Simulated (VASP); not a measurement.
# BaICl in VASP: single point with PBE

Aim: the single point of BaICl with PBE.

All numbers are computed with VASP 6.6.1; they aren't measurements. Logs are shortened: lines on timing, memory, paths and dates and some standing lists are left out, and cuts for length are marked.

## (1) The cell of the first run

The cell holds a slab with vacuum, 3 atoms: a = 4.677 Å, b = 4.677 Å, c = 32.220 Å, α = 90.00°, β = 90.00°, γ = 120.00°.

## (2) Single point, PBE, non-collinear spin, zero start, spin-orbit coupling

Contents of INCAR:

```
SYSTEM = BaICl
PREC = Accurate ; ENCUT = 400
EDIFF = 1E-6 ; ISMEAR = 0
SIGMA = 0.01 ; LREAL = .FALSE.
LASPH = .TRUE. ; NELM = 200
ALGO = Normal ; ISIF = 2
LWAVE = .FALSE. ; LCHARG = .FALSE.
MAGMOM = 0 0 0 0 0 0 0 0 0 ; LORBIT = 11
LSORBIT = .TRUE. ; GGA_COMPAT = .FALSE.
LORBMOM = .TRUE. ; LDIPOL = .TRUE.
IDIPOL = 3 ; DIPOL = 0.5 0.5 0.279
GGA = PE ; NBANDS = 37
NELMDL = -8
```

Contents of KPOINTS:

```
Automatic mesh
0
G
  6 6 1
  0 0 0
```

Contents of POSCAR:

```
BaICl
1.0
    4.6770661413      0.0000000000      0.0000000000
   -2.3385330706      4.0504580936      0.0000000000
    0.0000000000      0.0000000000     32.2204035208
Ba Cl I
1 1 1
Direct
    0.3333333333      0.6666666667      0.2854972518
    0.6666666667      0.3333333333      0.3341754303
    0.6666666667      0.3333333333      0.2183056500
```

Potentials or basis: VASP PAW PBE potentials, release 64 (Ba_sv, Cl, I).

Started as:

```bash
cat potpaw_PBE.64/Ba_sv/POTCAR potpaw_PBE.64/Cl/POTCAR potpaw_PBE.64/I/POTCAR > POTCAR
mpirun -np 1 vasp_ncl > vasp.out
```

OUTCAR:

```text
SYSTEM = BaICl
   PREC = Accurate
   ENCUT = 400
   EDIFF = 1E-6
   ISMEAR = 0
   LREAL = .FALSE.
   LASPH = .TRUE.
   NELM = 200
   ISIF = 2
   LORBIT = 11
   LSORBIT = .TRUE.
   GGA = PE
   NELMDL = -8

 ion  position               nearest neighbor table
   1  0.333  0.667  0.285-   2 3.12   2 3.12   2 3.12   3 3.46   3 3.46   3 3.46
   2  0.667  0.333  0.334-   1 3.12   1 3.12   1 3.12
   3  0.667  0.333  0.218-   1 3.46   1 3.46   1 3.46

  LATTYP: Found a hexagonal cell.
 ALAT       =     4.6770661413
 C/A-ratio  =     6.8890202848

  Lattice vectors:

 A1 = (   4.6770661413,   0.0000000000,   0.0000000000)
 A2 = (  -2.3385330706,   4.0504580936,   0.0000000000)
 A3 = (   0.0000000000,   0.0000000000,  32.2204035208)

Analysis of symmetry for initial positions (statically):
=====================================================================
 Subroutine PRICEL returns:
 Original cell was already a primitive cell.

 Routine SETGRP: Setting up the symmetry group for a
 hexagonal supercell.

 Subroutine GETGRP returns: Found  6 space group operations
 (whereof  6 operations were pure point group operations)
 out of a pool of 24 trial point group operations.

The static configuration has the point symmetry C_3v.

Analysis of symmetry for dynamics (positions and initial velocities):
=====================================================================
 Subroutine PRICEL returns:
 Original cell was already a primitive cell.

 Routine SETGRP: Setting up the symmetry group for a
 hexagonal supercell.

 Subroutine GETGRP returns: Found  6 space group operations
 (whereof  6 operations were pure point group operations)
 out of a pool of 24 trial point group operations.

The dynamic configuration has the point symmetry C_3v.

Analysis of structural, dynamic, and magnetic symmetry:
=====================================================================
 Subroutine PRICEL returns:
 Original cell was already a primitive cell.

 Routine SETGRP: Setting up the symmetry group for a
 hexagonal supercell.

 Subroutine GETGRP returns: Found  6 space group operations
 (whereof  6 operations were pure point group operations)
 out of a pool of 24 trial point group operations.

The overall configuration has the point symmetry C_3v.

 Subroutine INISYM returns: Found  6 space group operations
 (whereof  6 operations are pure point group operations),
 and found     1 'primitive' translations

----------------------------------------------------------------------------------------

                                     Primitive cell

  volume of cell :     610.3917

  direct lattice vectors                    reciprocal lattice vectors
     4.677066141  0.000000000  0.000000000     0.213809249  0.123442828  0.000000000
    -2.338533071  4.050458094  0.000000000     0.000000000  0.246885655  0.000000000
     0.000000000  0.000000000 32.220403521     0.000000000  0.000000000  0.031036235

  length of vectors
     4.677066141  4.677066141 32.220403521     0.246885655  0.246885655  0.031036235

  position of ions in fractional coordinates (direct lattice)
     0.333333333  0.666666667  0.285497252
     0.666666667  0.333333333  0.334175430
     0.666666667  0.333333333  0.218305650

  ion indices of the primitive-cell ions
   primitive index   ion index
                 1           1
                 2           2
                 3           3

----------------------------------------------------------------------------------------

 KPOINTS: Automatic mesh

Automatic generation of k-mesh.
 Grid dimensions read from file:
 generate k-points for:    6    6    1

 Generating k-lattice:

[... 91 lines left out ...]

 number of electron      24.0000000 magnetization      -0.0000000      0.0000000     -0.0000000

 dipolmoment           0.000000      0.000000     -0.058049 electrons x Angstroem

 Free energy of the ion-electron system (eV)
  ---------------------------------------------------
  ext. energy  EPLUGINS =         0.00000000
  ---------------------------------------------------
  free energy    TOTEN  =       -11.58748355 eV

  energy without entropy =      -11.58748355  energy(sigma->0) =      -11.58748355

 E-fermi :  -5.0135     XC(G=0):  -1.8645

 val. band max:       -5.0712690124   @ k =   0.0000   0.0000   0.0000
 cond. band min:      -1.6501294339   @ k =   0.5000  -0.0000   0.0000
 fundamental gap:      3.4211395785
 Fermi energy:        -5.0135176326

 k-point     1 :       0.0000    0.0000    0.0000
  band No.  band energies     occupation
      1     -31.8130      1.00000
      2     -31.8130      1.00000
      3     -19.0801      1.00000
      4     -19.0801      1.00000
      5     -18.1917      1.00000
      6     -18.1917      1.00000
[... 379 lines left out ...]
     35       2.2656      0.00000
     36       2.2973      0.00000
 [bands above 36 left out]

------------------------ aborting loop because EDIFF is reached ----------------------------------------

 vacuum level on the upper side and lower side of the slab       (xc-potential included)        -0.270         0.274

  FORCE on cell =-STRESS in cart. coord.  units (eV):
  Direction    XX          YY          ZZ          XY          YZ          ZX
  --------------------------------------------------------------------------------------
  -------------------------------------------------------------------------------------
  Total        0.3598709      0.3598709      0.2378320      0.0000000      0.0000000     -0.0000000
  in kB        0.9446016      0.9446016      0.6242696      0.0000000      0.0000000     -0.0000000
  external PRESSURE =       0.8378243 kB  Pullay stress =       0.0000000 kB

 VOLUME and BASIS-vectors are now :
 -----------------------------------------------------------------------------
  energy-cutoff  :      400.00
  volume of cell :      610.39
      direct lattice vectors                 reciprocal lattice vectors
     4.677066141  0.000000000  0.000000000     0.213809249  0.123442828  0.000000000
    -2.338533071  4.050458094  0.000000000     0.000000000  0.246885655  0.000000000
     0.000000000  0.000000000 32.220403521     0.000000000  0.000000000  0.031036235

 POSITION                                       TOTAL-FORCE (eV/Angst)
 -----------------------------------------------------------------------------------
     -0.00000      2.70031      9.19884        -0.000000      0.000000      0.013827
      2.33853      1.35015     10.76727         0.000000     -0.000000      0.061442
      2.33853      1.35015      7.03390         0.000000      0.000000     -0.075269
 -----------------------------------------------------------------------------------
    total drift:                               -0.000000      0.000000      0.000264

  FREE ENERGIE OF THE ION-ELECTRON SYSTEM (eV)
  ---------------------------------------------------
  free  energy   TOTEN  =       -11.5874835452 eV

  energy  without entropy=      -11.5874835452  energy(sigma->0) =      -11.58748355

 vacuum level on the upper side and lower side of the slab         1.219         1.773

 orbital moment (x)

 # of ion     p       d       tot
 ----------------------------------------
  1        -0.000  -0.000  -0.000
  2        -0.000   0.000  -0.000
  3         0.000  -0.000   0.000
 ----------------------------------------
           -0.000  -0.000  -0.000

 orbital moment (y)

 # of ion     p       d       tot
 ----------------------------------------
  1         0.000   0.000   0.000
  2         0.000   0.000   0.000
  3        -0.000  -0.000  -0.000
 ----------------------------------------
           -0.000  -0.000  -0.000

 orbital moment (z)

 # of ion     p       d       tot
 ----------------------------------------
  1         0.000  -0.000  -0.000
  2         0.000   0.000   0.000
  3         0.000   0.000   0.000
 ----------------------------------------
            0.000  -0.000  -0.000

 Spin-Orbit-Coupling matrix elements

 Ion:    1  E_soc:     -0.3917170
 l=   1
     0.0000000    -0.0647190    -0.0652725
    -0.0647190     0.0000000    -0.0647190
    -0.0652725    -0.0647190     0.0000000
 l=   2
     0.0000000    -0.0000876     0.0000000    -0.0000876    -0.0003000
    -0.0000876     0.0000000    -0.0001904    -0.0001169    -0.0000876
     0.0000000    -0.0001904     0.0000000    -0.0001904     0.0000000
    -0.0000876    -0.0001169    -0.0001904     0.0000000    -0.0000876
    -0.0003000    -0.0000876     0.0000000    -0.0000876     0.0000000
 l=   3
     0.0000000     0.0000000     0.0000000     0.0000000     0.0000000     0.0000000     0.0000000
     0.0000000     0.0000000     0.0000000     0.0000000     0.0000000     0.0000000     0.0000000
     0.0000000     0.0000000     0.0000000     0.0000000     0.0000000     0.0000000     0.0000000
     0.0000000     0.0000000     0.0000000     0.0000000     0.0000000     0.0000000     0.0000000
[... 29 lines left out ...]
 l=   2
     0.0000000    -0.0000014     0.0000000    -0.0000014    -0.0000062
    -0.0000014     0.0000000     0.0000064     0.0000126    -0.0000014
     0.0000000     0.0000064     0.0000000     0.0000064     0.0000000
    -0.0000014     0.0000126     0.0000064     0.0000000    -0.0000014
    -0.0000062    -0.0000014     0.0000000    -0.0000014     0.0000000
 l=   3
     0.0000000     0.0000000     0.0000000     0.0000000     0.0000000     0.0000000     0.0000000
     0.0000000     0.0000000     0.0000000     0.0000000     0.0000000     0.0000000     0.0000000
     0.0000000     0.0000000     0.0000000     0.0000000     0.0000000     0.0000000     0.0000000
     0.0000000     0.0000000     0.0000000     0.0000000     0.0000000     0.0000000     0.0000000
     0.0000000     0.0000000     0.0000000     0.0000000     0.0000000     0.0000000     0.0000000
     0.0000000     0.0000000     0.0000000     0.0000000     0.0000000     0.0000000     0.0000000
     0.0000000     0.0000000     0.0000000     0.0000000     0.0000000     0.0000000     0.0000000

 total charge

# of ion       s       p       d       tot
------------------------------------------
    1        2.004   5.610   0.248   7.862
    2        1.594   3.547   0.000   5.141
    3        1.502   2.825   0.006   4.332
--------------------------------------------------
tot          5.100  11.982   0.253  17.335

 magnetization (x)

# of ion       s       p       d       tot
------------------------------------------
    1       -0.000   0.000   0.000  -0.000
    2        0.000   0.000   0.000   0.000
    3        0.000   0.000   0.000   0.000
--------------------------------------------------
tot         -0.000   0.000   0.000  -0.000

 magnetization (y)

# of ion       s       p       d       tot
------------------------------------------
    1        0.000   0.000   0.000   0.000
    2        0.000   0.000   0.000   0.000
    3        0.000   0.000   0.000   0.000
--------------------------------------------------
tot          0.000   0.000   0.000   0.000

 magnetization (z)

# of ion       s       p       d       tot
------------------------------------------
    1        0.000   0.000   0.000   0.000
    2       -0.000   0.000   0.000  -0.000
    3       -0.000   0.000   0.000   0.000
--------------------------------------------------
tot         -0.000   0.000   0.000   0.000
```

Wall time 10 min (1 thread of AMD EPYC 7R13 (Zen 3), shared host); peak memory 1.4 GiB.

What came out:

| Property | Result |
| --- | --- |
| Free energy | -11.5875 eV |
| Largest force | 0.075 eV/Å |
| Net moment | 0.00 μB per cell |
| Valence electrons inside the program's atomic spheres | Ba 7.86; Cl 5.14; I 4.33 |

Forces on the atoms (eV/Å):
```
Ba   0.000  0.000  0.014
Cl   0.000  0.000  0.061
I    0.000  0.000 -0.075
```

Moments on the atoms (μB; x, y, z):
```
Ba  0.00 0.00 0.00
Cl  0.00 0.00 0.00
I   0.00 0.00 0.00
```
